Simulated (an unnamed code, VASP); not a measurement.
# CoW3 in VASP and in the unnamed code

```
Co W
1.0
     3.87587   -0.04943   -0.01223
    -0.04943    3.89292   -0.00934
    -0.01223   -0.00934    3.80594
Co W
1 3
Direct
  0.99851 0.00017 0.00182
  0.99924 0.49975 0.50090
  0.50263 0.99914 0.49631
  0.49963 0.50093 0.00097
```

Change from the starting cell: cell sheared at random, sigma 0.01, atoms nudged by 0.01 Å.

Alike in both runs: task single point; functional PBEsol; k mesh 10 × 10 × 10; occupations gaussian, width 0.15 eV; no spin polarisation.

|  | VASP | unnamed code |
| --- | --- | --- |
| version | VASP 6.6.1 | unnamed code |
| potentials or method | VASP PAW PBE potentials, release 64 (Co, W_sv) | scalar-relativistic, plane waves, PAW |
| plane-wave cutoff (eV) | 520 | 420 |
| valence electrons in the cell | 51 | 59 |

|  | VASP | unnamed code | unnamed code less VASP |
| --- | --- | --- | --- |
| gap on the k mesh at the Fermi level (eV) | none | none | - |
| pressure (GPa) | 0.9 | 0.4 | -0.56 |
| traceless stress, the component that is largest in VASP (GPa) | 3.10 | 3.10 | -0.004 |
| rms of the force components (eV/Å) | 0.129 | 0.128 | -0.0009 |

VASP's potentials were made for PBE, not for PBEsol. Atom by atom the forces differ by 0.001 eV/Å (rms over components). A gap of «none» marks a metal or a gap that the smearing closes. With one functional, cell and mesh, what is left measures potentials, basis and numerics. VASP's potentials hold 51 valence electrons a cell and the unnamed code's 59, so a difference there can come from the potentials and not from the codes.

Neither program's run includes spin-orbit coupling.

Time and hardware:

- unnamed code: 38 s of wall time on 2 threads of an Arm Neoverse V2, started by `dft run input.yaml --threads 2 --pin off --max-ram 5120MiB --backend cpu --events-out ev --progress --plain --runs-dir out`.

Each run was timed once on a host shared with other jobs, which can slow it. A time includes anything else that the run computed. The unnamed code was a development build. These times show the scale of the cost.
